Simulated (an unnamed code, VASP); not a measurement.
**Al2As5 in VASP and in the unnamed code**

INCAR

```
SYSTEM = Al2As5
  PREC = Accurate
  ENCUT = 600
  EDIFF = 1E-6
  ISMEAR = 0
  SIGMA = 0.01
  LREAL = .False.
  LASPH = .True.
  NELM = 60
  ALGO = Fast
  ISIF = 3
  LWAVE = .False.
  LCHARG = .False.
  GGA = PE
  IBRION = 2
  NSW = 100
  EDIFFG = -0.01
```

Contents of KPOINTS:

```
Automatic mesh
0
Gamma
  12 12 2
  0 0 0
```

POSCAR

```
Al2As5
1.0
    3.9640817300      0.0000000000      0.0000000000
   -1.9820408650      3.4329954809      0.0000000000
    0.0000000000      0.0000000000     23.7463132136
Al As
4 10
Direct
    0.0000000000      0.0000000000      0.4240645742
    0.6666666667      0.3333333333      0.2830960174
    0.3333333333      0.6666666667      0.1421614525
    0.0000000000      0.0000000000      0.0013350204
    0.3333333333      0.6666666667      0.4613723444
    0.0000000000      0.0000000000      0.3184377549
    0.6666666667      0.3333333333      0.1776180750
    0.3333333333      0.6666666667      0.0366950832
    0.0000000000      0.0000000000      0.8947316577
    0.3333333333      0.6666666667      0.8444126179
    0.3333333333      0.6666666667      0.6931788622
    0.6666666667      0.3333333333      0.7455068938
    0.6666666667      0.3333333333      0.5552391833
    0.0000000000      0.0000000000      0.6076504632
```

Input for the unnamed code:

```yaml
crystal:
  lattice:
    - [3.96408173, 0.0, 0.0]
    - [-1.982040865, 3.4329954809, 0.0]
    - [0.0, 0.0, 23.7463132136]
  atoms:
    - { symbol: Al, position: [0.0, 0.0, 0.4240645742] }
    - { symbol: Al, position: [0.6666666667, 0.3333333333, 0.2830960174] }
    - { symbol: Al, position: [0.3333333333, 0.6666666667, 0.1421614525] }
    - { symbol: Al, position: [0.0, 0.0, 0.0013350204] }
    - { symbol: As, position: [0.3333333333, 0.6666666667, 0.4613723444] }
    - { symbol: As, position: [0.0, 0.0, 0.3184377549] }
    - { symbol: As, position: [0.6666666667, 0.3333333333, 0.177618075] }
    - { symbol: As, position: [0.3333333333, 0.6666666667, 0.0366950832] }
    - { symbol: As, position: [0.0, 0.0, 0.8947316577] }
    - { symbol: As, position: [0.3333333333, 0.6666666667, 0.8444126179] }
    - { symbol: As, position: [0.3333333333, 0.6666666667, 0.6931788622] }
    - { symbol: As, position: [0.6666666667, 0.3333333333, 0.7455068938] }
    - { symbol: As, position: [0.6666666667, 0.3333333333, 0.5552391833] }
    - { symbol: As, position: [0.0, 0.0, 0.6076504632] }
basis:
  ecutwfc: 420
kpoints:
  mp_grid: { grid: [12, 12, 2] }
hamiltonian:
  xc: pbe
scf:
  occupations: { method: gaussian, width: 0.01 }
output:
  forces: true
  stress: true
  eigenvalues: true
relax:
  adjacent_minimum: "off"
  f_tol: 0.01
  max_steps: 80
  cell: { stress_tol: 0.05 }
```

Alike in both runs: task relaxation of cell and atoms; functional PBE; k mesh 12 × 12 × 2; occupations gaussian, width 0.01 eV; no spin polarisation.

```csv
,VASP,unnamed code
version,VASP 6.6.1,unnamed code
potentials or method,"VASP PAW PBE potentials, release 64 (Al, As)","scalar-relativistic, plane waves, PAW"
plane-wave cutoff (eV),600,420
valence electrons in the cell,62,162
```

The unnamed code gave:

- relaxed volume (Å³/atom): 23.06
- relaxed length of the cell vector where the two differ most in proportion (Å): 3.965

**Question.** What did VASP give for the same quantities?

**Answer.** Relaxed volume (Å³/atom): 23.09; relaxed length of the cell vector where the two differ most in proportion (Å): 3.968.

VASP's potentials hold 62 valence electrons a cell and the unnamed code's 162, so a difference there can come from the potentials and not from the codes.

Time and hardware:

- unnamed code: 17 min of wall time on 1 thread of an Intel Xeon at 2.7 GHz, started by `dft run input.yaml --threads 1 --pin off --max-ram 2560MiB --backend cpu --events-out ev --progress --plain --runs-dir out`.

Each time is that of a single run on a shared host, so it is rough. The unnamed code's time covers its whole relaxation, of 8 steps. The unnamed code was a development build. These times show the scale of the cost.
